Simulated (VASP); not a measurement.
Input of a VASP 6.6.1 run:

Contents of INCAR:

```
PREC     = Accurate       # precision mode
ENCUT    = 520            # plane-wave cutoff, eV
EDIFF    = 1E-6           # SCF threshold, eV
ISMEAR   = -1             # smearing method
SIGMA    = 0.1            # smearing width, eV
LREAL    = F              # projectors in reciprocal space
LASPH    = T              # aspherical terms in the spheres
NELM     = 60             # most SCF steps
ALGO     = Normal         # electronic algorithm
ISIF     = 2              # what is computed and relaxed
LWAVE    = F              # write WAVECAR
LCHARG   = F              # write CHGCAR
GGA      = CA             # functional
ISYM     = 0            
NBANDS   = 20             # bands
```

Contents of KPOINTS:

```
regular mesh
0
Gamma
  14 14 10
```

File POSCAR:

```
Mn
1.0
   -1.3439567319      1.6354144334      1.1987176510
    1.6354144334     -1.3439567319      1.1987176510
    2.7330970638      2.7330970638     -0.6649123368
Mn
2
Direct
    0.0416635149      0.9583364851      0.0000000000
    0.7083364851      0.2916635149      0.5000000000
```

Potentials or basis: VASP PAW LDA potentials, release 64 (Mn_pv).

The run is started by

```sh
$ cat potpaw_LDA.64/Mn_pv/POTCAR > POTCAR
$ mpirun -np 1 vasp_std > vasp.out
```

**Question.** What does it give for the band gap on the k mesh?

**Answer.** Zero (bands 13 and 14 overlap by 2.41 eV).

**Question.** Predict the pressure.

**Answer.** 0.5 GPa.

Stress tensor (GPa, compression positive):
```
 0.44 -0.06  0.02
-0.06  0.44  0.02
 0.02  0.02  0.49
```

Caveat: the run has no spin polarisation. Spin polarisation is off, so any magnetic state and its effect on volume and gap are missing.

The LDA single point behind this (2 atoms in its input) took 4.3 min on one MPI rank of Intel Xeon Platinum 8375C (Ice Lake). The host was shared with other jobs, which can slow a run.
